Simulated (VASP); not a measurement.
# Cu (P6_3/mmc) in VASP: a series of runs

The runs below take Cu through single point, relaxation of cell and atoms, with PBE.

All numbers are computed with VASP 6.6.1; they aren't measurements. Logs are shortened: lines on timing, memory, paths and dates and some standing lists are left out, and cuts for length are marked.

## 1. The cell of the first run

The structure is hexagonal, space group P6_3/mmc (No. 194). The conventional cell has a = 2.568 Å, b = 2.568 Å, c = 4.193 Å, α = 90.00°, β = 90.00°, γ = 120.00°. Cu (site symmetry -6m2) has 12 Cu at 2.57 Å within 3.4 Å.

This isn't the form of Cu at room conditions, which is fcc.

## 2. Single point, PBE

Input file INCAR:

```
SYSTEM = Cu
ALGO = Fast ; EDIFF = 1E-6
ENCUT = 520 ; GGA = PE
ISIF = 2 ; ISMEAR = 0
LASPH = .TRUE. ; LCHARG = .FALSE.
LREAL = .FALSE. ; LWAVE = .FALSE.
NBANDS = 18 ; NELM = 60
PREC = Accurate ; SIGMA = 0.1
```

Input file KPOINTS:

```
k-points
0
G
  18 18 10
  0 0 0
```

Input file POSCAR:

```
Cu
1.0
    2.5679503869      0.0000002900      0.0000000000
   -1.2839754446      2.2239101257      0.0000000000
    0.0000000000      0.0000000000      4.1933937486
Cu
2
Direct
    0.0000000000      0.0000000000      0.0000000000
    0.3333333333      0.6666666667      0.5000000000
```

Potentials or basis: VASP PAW PBE potentials, release 64 (Cu).

Started as:

```sh
> cat potpaw_PBE.64/Cu/POTCAR > POTCAR
> mpirun -np 1 vasp_std > vasp.out
```

OUTCAR:

```text
SYSTEM = Cu
   EDIFF = 1E-6
   ENCUT = 520
   GGA = PE
   ISIF = 2
   ISMEAR = 0
   LASPH = .TRUE.
   LREAL = .FALSE.
   NELM = 60
   PREC = Accurate

 ion  position               nearest neighbor table
   1  0.000  0.000  0.000-   2 2.57   2 2.57   2 2.57   2 2.57   2 2.57   2 2.57
   2  0.333  0.667  0.500-   1 2.57   1 2.57   1 2.57   1 2.57   1 2.57   1 2.57

  LATTYP: Found a hexagonal cell.
 ALAT       =     2.5679503869
 C/A-ratio  =     1.6329730395

  Lattice vectors:

 A1 = (   2.5679503869,   0.0000002900,   0.0000000000)
 A2 = (  -1.2839754446,   2.2239101257,   0.0000000000)
 A3 = (   0.0000000000,   0.0000000000,   4.1933937486)

Analysis of symmetry for initial positions (statically):
=====================================================================
 Subroutine PRICEL returns:
 Original cell was already a primitive cell.

 Routine SETGRP: Setting up the symmetry group for a
 hexagonal supercell.

 Subroutine GETGRP returns: Found 24 space group operations
 (whereof 12 operations were pure point group operations)
 out of a pool of 24 trial point group operations.

The static configuration has the point symmetry D_3h.
 The point group associated with its full space group is D_6h.

Analysis of symmetry for dynamics (positions and initial velocities):
=====================================================================
 Subroutine PRICEL returns:
 Original cell was already a primitive cell.

 Routine SETGRP: Setting up the symmetry group for a
 hexagonal supercell.

 Subroutine GETGRP returns: Found 24 space group operations
 (whereof 12 operations were pure point group operations)
 out of a pool of 24 trial point group operations.

The dynamic configuration has the point symmetry D_3h.
 The point group associated with its full space group is D_6h.

 Subroutine INISYM returns: Found 24 space group operations
 (whereof 12 operations are pure point group operations),
 and found     1 'primitive' translations

----------------------------------------------------------------------------------------

                                     Primitive cell

  volume of cell :      23.9480

  direct lattice vectors                    reciprocal lattice vectors
     2.567950387  0.000000290  0.000000000     0.389415598  0.224829259  0.000000000
    -1.283975445  2.223910126  0.000000000    -0.000000051  0.449658430  0.000000000
     0.000000000  0.000000000  4.193393749     0.000000000  0.000000000  0.238470332

  length of vectors
[... 78 lines left out ...]
   LSORBIT =      F    spin-orbit coupling
   LASPH  =      T    aspherical Exc in radial PAW
   ENCUT  =  520.0 eV  38.22 Ry    6.18 a.u.   4.77  4.77  7.80*2*pi/ulx,y,z
   NELM   =     60;   NELMIN=  2; NELMDL= -5     # of ELM steps
   EDIFF  = 0.1E-05   stopping-criterion for ELM
   LREAL  =      F    real-space projection
   EDIFFG = 0.1E-04   stopping-criterion for IOM
   NSW    =      0    number of steps for IOM
   IBRION =     -1    ionic relax: 0-MD 1-quasi-New 2-CG
   NFREE  =      0    steps in history (QN), initial steepest desc. (CG)
   ISIF   =      2    stress and relaxation
   ISYM   =      2    0-nonsym 1-usesym 2-fastsym
   POTIM  = 0.5000    time-step for ionic-motion
   TEBEG  =    0.0;   TEEND  =   0.0 temperature during run
   PSTRESS=    0.0 pullay stress
   NELECT =      22.0000    total number of electrons
   NUPDOWN=      -1.0000    fix difference up-down
   EMIN   =  10.00;   EMAX   =-10.00  energy-range for DOS
   EFERMI =   0.00;   METHOD = LEGACY
   ISMEAR =     0;   SIGMA  =   0.10  broadening in eV -4-tet -1-fermi 0-gaus
   EFERMI_NEDOS =   21; number of points for ismear=-14 and -15
   IALGO  =     68    algorithm
   IMIX   =      4    mixing-type and parameters
     AMIX     =   0.40;   BMIX     =  1.00
     AMIX_MAG =   1.60;   BMIX_MAG =  1.00
  volume/ion in A,a.u.               =      11.97        80.80
  Fermi-wavevector in a.u.,A,eV,Ry     =   1.591448  3.007401 34.459582  2.532708
  Thomas-Fermi vector in A             =   2.689987
   LORBIT       =      0    0 simple, 1 ext, 2 COOP (PROOUT), +10 PAW based schemes
   GGA     = PE    functional components
   LHFCALC =     F    Hartree Fock is set to
   AEXX    =    0.0000 exact exchange contribution
   IVDW    =     0    specifies the selected vdW correction
   LEPSILON=     F    determine dielectric tensor
   LRPA    =     F    only Hartree local field effects (RPA)
 non-spin polarized calculation
 RMM-DIIS sequential band-by-band and
 Gauss-broadening in eV      SIGMA  =   0.10
  energy-cutoff  :      520.00
  volume of cell :       23.95
 maximum number of plane-waves:       668
 NGX is ok and might be reduce to    20

 number of electron      22.0000013 magnetization

 Free energy of the ion-electron system (eV)
  ---------------------------------------------------
  ext. energy  EPLUGINS =         0.00000000
  ---------------------------------------------------
  free energy    TOTEN  =        -7.43734263 eV

  energy without entropy =       -7.43247266  energy(sigma->0) =       -7.43490765

 E-fermi :   7.3618     XC(G=0): -12.6456

 val. band max:        7.3420340750   @ k =   0.2222   0.2222   0.5000
 cond. band min:       7.3833232645   @ k =   0.3333   0.1667   0.3000
 fundamental gap:      0.0412891894
 Fermi energy:         7.3618257149

 k-point     1 :       0.0000    0.0000    0.0000
  band No.  band energies     occupation
      1      -1.8309      2.00000
      2       2.4149      2.00000
      3       4.4275      2.00000
      4       4.4899      2.00000
      5       4.4899      2.00000
      6       4.6923      2.00000
[... 481 lines left out ...]
      5       4.3595      2.00000
      6       4.5180      2.00000
[... 10 lines left out ...]
     17      19.3998      0.00000
     18      26.0553      0.00000

 [... further k-points ...]
[... 5 lines left out ...]
  --------------------------------------------------------------------------------------
  -------------------------------------------------------------------------------------
  Total        0.2028121      0.2028121      0.1987513     -0.0000000      0.0000000     -0.0000000
  in kB       13.5685976     13.5685976     13.2969223     -0.0000000      0.0000000     -0.0000000
  external PRESSURE =      13.4780392 kB  Pullay stress =       0.0000000 kB

 VOLUME and BASIS-vectors are now :
 -----------------------------------------------------------------------------
  energy-cutoff  :      520.00
  volume of cell :       23.95
      direct lattice vectors                 reciprocal lattice vectors
     2.567950387  0.000000290  0.000000000     0.389415598  0.224829259  0.000000000
    -1.283975445  2.223910126  0.000000000    -0.000000051  0.449658430  0.000000000
     0.000000000  0.000000000  4.193393749     0.000000000  0.000000000  0.238470332

 POSITION                                       TOTAL-FORCE (eV/Angst)
 -----------------------------------------------------------------------------------
      0.00000      0.00000      0.00000        -0.000000      0.000000      0.000000
     -0.00000      1.48261      2.09670         0.000000     -0.000000      0.000000
 -----------------------------------------------------------------------------------
    total drift:                                0.000001     -0.000001     -0.000000

  FREE ENERGIE OF THE ION-ELECTRON SYSTEM (eV)
  ---------------------------------------------------
  free  energy   TOTEN  =        -7.4373426269 eV

  energy  without entropy=       -7.4324726648  energy(sigma->0) =       -7.43490765
```

stdout:

```text
POSCAR found type information on POSCAR Cu
 POSCAR found :  1 types and       2 ions
 scaLAPACK will be used
 LDA part: xc-table for (Slater+PW92), standard interpolation
 POSCAR, INCAR and KPOINTS ok, starting setup
 FFT: planning ... GRIDC
 FFT: planning ... GRID_SOFT
 FFT: planning ... GRID
 WAVECAR not read
 entering main loop
```

Run time: 34 s. Hardware: 1 thread of Intel Xeon 6975P-C (Granite Rapids), shared host; peak memory 0.19 GiB.

Results:

```
Free energy            : -7.4373 eV
Pressure               : 1.3 GPa
Band gap on the k mesh : zero (bands 11 and 12 overlap by 5.95 eV)
```

Levels at points of the mesh, in eV from the Fermi level:
| k point | band 9 | band 10 | band 11 | band 12 | band 13 | band 14 |
| --- | --- | --- | --- | --- | --- | --- |
| (0.00, 0.00, 0.00) | -2.39 | -1.67 | -1.67 | -0.91 | 3.74 | 21.29 |
| (0.50, 0.00, 0.00) | -1.53 | -1.48 | 0.06 | 1.58 | 7.75 | 8.09 |
| (0.00, 0.00, 0.50) | -1.88 | -1.88 | -1.88 | -1.88 | 12.39 | 12.39 |
| (0.50, 0.00, 0.50) | -1.51 | -1.51 | 0.56 | 0.56 | 4.81 | 4.81 |

## 3. Relaxation of cell and atoms, PBE

This run uses another cell than the first one, of 11.81 Å³/atom.

Input file INCAR:

```
PREC     = Accurate       # precision mode
ENCUT    = 600            # plane-wave cutoff, eV
EDIFF    = 1E-6           # SCF threshold, eV
ISMEAR   = 0              # smearing method
SIGMA    = 0.1            # smearing width, eV
LREAL    = False          # projectors in reciprocal space
LASPH    = True           # aspherical terms in the spheres
NELM     = 80             # most SCF steps
ALGO     = Normal         # electronic algorithm
ISIF     = 3              # what is computed and relaxed
LWAVE    = False          # write WAVECAR
LCHARG   = False          # write CHGCAR
GGA      = PE             # functional
IBRION   = 2              # ionic algorithm
NSW      = 100            # ionic steps
EDIFFG   = -0.005         # ionic threshold
```

Input file KPOINTS:

```
Automatic mesh
0
Gamma
  18 18 10
```

Input file POSCAR:

```
Cu
1.0
    2.5561910000      0.0000000000      0.0000000000
   -1.2780960000      2.2137260000      0.0000000000
    0.0000000000      0.0000000000      4.1742420000
Cu
2
Direct
    0.0000000000      0.0000000000      0.0000000000
    0.3333333300      0.6666666700      0.5000000000
```

Potentials or basis: VASP PAW PBE potentials, release 64 (Cu).

Started as:

```sh
> cat potpaw_PBE.64/Cu/POTCAR > POTCAR
> mpirun -np 1 vasp_std > vasp.out
```

Wall time 2.2 min (1 thread of Intel Xeon 6975P-C (Granite Rapids), shared host); peak memory 0.21 GiB.

The run converged. Its results:

```
Free energy                           : -7.4376 eV
Relaxed volume                        : 12.03 Å³/atom
Relaxed cell                          : a = 2.572 Å, b = 2.572 Å, c = 4.200 Å, α = 90.00°, β = 90.00°, γ = 120.00°
Space group after relaxing (to 0.1 Å) : P6_3/mmc (No. 194)
Energy gained by relaxing             : 1.7 meV/atom
Ionic steps                           : 9
Pressure after relaxing               : 0.0 GPa
Band gap on the k mesh                : zero (bands 11 and 12 overlap by 5.93 eV)
```

The path:
| step | energy change (eV) | largest force (eV/Å) | pressure (GPa) | volume (Å³) |
| --- | --- | --- | --- | --- |
| 1 | 0.0000 | 0.0000 | 2.82 | 23.62 |
| 2 | -0.0021 | 0.0000 | -1.52 | 24.34 |
| 3 | -0.0034 | 0.0000 | 0.09 | 24.04 |
| 4 | -0.0035 | 0.0000 | 0.07 | 24.06 |
| 5 | -0.0033 | 0.0000 | -0.52 | 24.15 |
| 6 | -0.0034 | 0.0000 | -0.11 | 24.07 |
| 7 | -0.0034 | 0.0000 | 0.08 | 24.04 |
| 8 | -0.0035 | 0.0000 | 0.08 | 24.05 |
| 9 | -0.0035 | 0.0000 | 0.00 | 24.06 |

Final structure:
```yaml
crystal:
  lattice:
    - [2.57204, 0.00000, 0.00000]
    - [-1.28602, 2.22746, 0.00000]
    - [0.00000, 0.00000, 4.19963]
  atoms:
    - { symbol: Cu, position: [0.00000, 0.00000, 0.00000] }
    - { symbol: Cu, position: [0.33333, 0.66667, 0.50000] }
```

Levels at points of the mesh, in eV from the Fermi level:
| k point | band 7 | band 8 | band 9 | band 10 | band 11 | band 12 | band 13 | band 14 | band 15 |
| --- | --- | --- | --- | --- | --- | --- | --- | --- | --- |
| (0.00, 0.00, 0.00) | -2.66 | -2.38 | -2.38 | -1.66 | -1.66 | -0.89 | 3.72 | 21.25 | 21.51 |
| (0.50, 0.00, 0.00) | -2.62 | -1.57 | -1.53 | -1.47 | 0.06 | 1.57 | 7.73 | 8.07 | 10.60 |
| (0.00, 0.00, 0.50) | -2.90 | -2.90 | -1.88 | -1.88 | -1.88 | -1.88 | 12.35 | 12.35 | 21.94 |
| (0.50, 0.00, 0.50) | -1.82 | -1.82 | -1.51 | -1.51 | 0.57 | 0.57 | 4.79 | 4.79 | 15.96 |

The gap in the log of VASP goes by the Fermi energy; the results here count the filled bands.